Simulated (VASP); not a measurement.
Here is a VASP 6.6.1 calculation.

Contents of INCAR:

```
ALGO = Normal
EDIFF = 1E-6
ENCUT = 600
GGA_COMPAT = False
ISIF = 2
ISMEAR = -1
LASPH = True
LCHARG = False
LREAL = False
LWAVE = False
NBANDS = 12
NELM = 120
PREC = Accurate
SIGMA = 0.15
```

File KPOINTS:

```
k-points
0
Gamma
  20 20 20
```

The input POSCAR:

```
Cu
1.0
    0.0000000000      1.7594048864      1.7594048864
    1.7594048864      0.0000000000      1.7594048864
    1.7594048864      1.7594048864      0.0000000000
Cu
1
Direct
    0.0000000000      0.0000000000      0.0000000000
```

Potentials or basis: VASP PAW LDA potentials, release 64 (Cu).

Launch:

```console
$ cat potpaw_LDA.64/Cu/POTCAR > POTCAR
$ mpirun -np 1 vasp_std > vasp.out
```

Estimate the band gap on the k mesh.

zero (an odd number of electrons rules out a gap without spin polarisation).

Estimate the pressure.

0.9 GPa.

The LDA single point behind this took 22 s on one MPI rank of Intel Xeon 8481C. The host was shared, so the time is rough.
